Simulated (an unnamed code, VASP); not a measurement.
**Y in VASP and in the unnamed code**

```
Y
1.0
     0.00000    2.68380    2.38560
     2.68380    0.00000    2.38560
     2.68380    2.68380    0.00000
Y
1
Direct
  0.00000 0.00000 0.00000
```

Change from the starting cell: strain +0.080 along x and y, -0.040 along z, atoms carried along.

Alike in both runs: task single point; functional r2SCAN; k mesh 16 × 16 × 16; occupations gaussian, width 0.15 eV; no spin polarisation.

|  | VASP | unnamed code |
| --- | --- | --- |
| version | VASP 6.6.1 | unnamed code |
| potentials or method | VASP PAW PBE potentials, release 64 (Y_sv) | scalar-relativistic, plane waves, PAW |
| plane-wave cutoff (eV) | 520 | 500 |
| valence electrons in the cell | 11 | 11 |

```tsv
	VASP	unnamed code	unnamed code less VASP
gap on the k mesh at the Fermi level (eV)	none	none	-
pressure (GPa)	-1.1	-1.2	-0.12
traceless stress, the component that is largest in VASP (GPa)	0.97	1.00	+0.025
```

VASP's potentials were made for PBE, not for r2SCAN. A gap of «none» marks a metal or a gap that the smearing closes.

Time and hardware:

- unnamed code: 14 s of wall time on 1 thread of an Arm Neoverse V1, started by `dft run input.yaml --threads 1 --pin off --max-ram 2560MiB --backend cpu --events-out ev --progress --plain --runs-dir out`.

Each run was timed once on a host shared with other jobs, which can slow it. A time includes anything else that the run computed. The unnamed code was a development build. These times show the scale of the cost.
